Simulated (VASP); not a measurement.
Au: single point with r2SCAN0

Au:

```
CELL_PARAMETERS angstrom
0.00000 2.07491 2.07491
2.07491 0.00000 2.07491
2.07491 2.07491 0.00000
ATOMIC_POSITIONS crystal
Au 0.00000 0.00000 0.00000
```

```yaml
Program: VASP 6.6.1
Task: single point
Functional: r2SCAN0
Potentials_or_basis: VASP PAW PBE potentials, release 64 (Au)
Cutoff: 520 eV
k_mesh: 6 × 6 × 6
Occupations: fermi-dirac, width 0.05 eV
Spin: no spin polarisation
```

* Pressure: -2.6 GPa
* Band gap on the k mesh: zero (an odd number of electrons rules out a gap without spin polarisation)

Levels at points of the mesh, in eV from the Fermi level:
| k point | band 3 | band 4 | band 5 | band 6 | band 7 | band 8 | band 9 | band 10 |
| --- | --- | --- | --- | --- | --- | --- | --- | --- |
| (0.00, 0.00, 0.00) | -5.77 | -5.77 | -4.31 | -4.31 | 16.88 | 20.84 | 20.84 | 20.84 |
| (0.50, 0.00, 0.00) | -5.83 | -2.99 | -2.99 | -0.58 | 4.17 | 16.27 | 19.34 | 19.34 |
| (0.50, 0.50, 0.00) | -3.11 | -2.61 | -2.61 | 2.26 | 7.24 | 11.93 | 11.93 | 19.16 |

It took 9.6 min on 1 thread of Intel(R) Xeon(R) Platinum 8488C (Sapphire Rapids), on a shared host, peak memory 0.16 GiB.

Caveat: the k points lie up to 0.44 Å⁻¹ apart, too coarse for converged energies and pressures of a metal; the PAW data sets were made with another functional, which shifts forces and pressure a little; spin-orbit coupling is left out, which moves the levels of the heavy elements.
